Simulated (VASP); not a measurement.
Wanted: the native input for a VASP 6.6.1 run.

* Task: single point
* Functional: PBE
* Potentials or basis: VASP PAW PBE potentials, release 64 (Ga_d, Bi_d, Se)
* Cutoff: 500 eV
* k mesh: 3 × 3 × 3
* Occupations: gaussian, width 0.15 eV
* Spin: no spin polarisation
* Dipole correction: no
* Further INCAR settings: ALGO = Normal; EDIFF = 1e-06; NBANDS = 31

The structure of GaBiSe3 lies in POSCAR:

```
GaBiSe3
1.0
    3.1180451781      1.8002042208      4.4982327694
   -3.1180451781      1.8002042208      4.4982327694
    0.0000000000     -3.6004084479      4.4982327669
Ga Bi Se
1 1 3
Direct
    0.5787084730      0.5787084730      0.5787084730
    0.3747401393      0.3747401393      0.3747401393
    0.8707318445      0.3463226788      0.8707318445
    0.8707318445      0.8707318445      0.3463226788
    0.3463226788      0.8707318445      0.8707318445
```

The cell was generated, and may not be a known phase.

These files were run (other wordings do the same):

INCAR

```
  PREC = Accurate
  ENCUT = 500
  EDIFF = 1E-6
  ISMEAR = 0
  SIGMA = 0.15
  LREAL = F
  LASPH = T
  NELM = 120
  ALGO = Normal
  ISIF = 2
  LWAVE = F
  LCHARG = F
  GGA = PE
  NBANDS = 31
  GGA_COMPAT = F
```

KPOINTS

```
regular mesh
0
Gamma
  3 3 3
```

Potentials or basis: VASP PAW PBE potentials, release 64 (Ga_d, Bi_d, Se).

Run with:

```bash
$ cat potpaw_PBE.64/Ga_d/POTCAR potpaw_PBE.64/Bi_d/POTCAR potpaw_PBE.64/Se/POTCAR > POTCAR
$ mpirun -np 1 vasp_std > vasp.out
```

Results of the run:

```json
{
  "Pressure": "0.0 GPa",
  "Largest force": "0.025 eV/Å",
  "Band gap on the k mesh": "zero (bands 23 and 24 overlap by 0.96 eV)"
}
```

Caveat: the k points lie up to 0.42 Å⁻¹ apart, too coarse for converged energies and pressures of a metal; spin-orbit coupling is left out, which moves the levels of the heavy elements.

It took 37 s on 1 thread of Intel Xeon 8481C, on a shared host, peak memory 0.26 GiB.
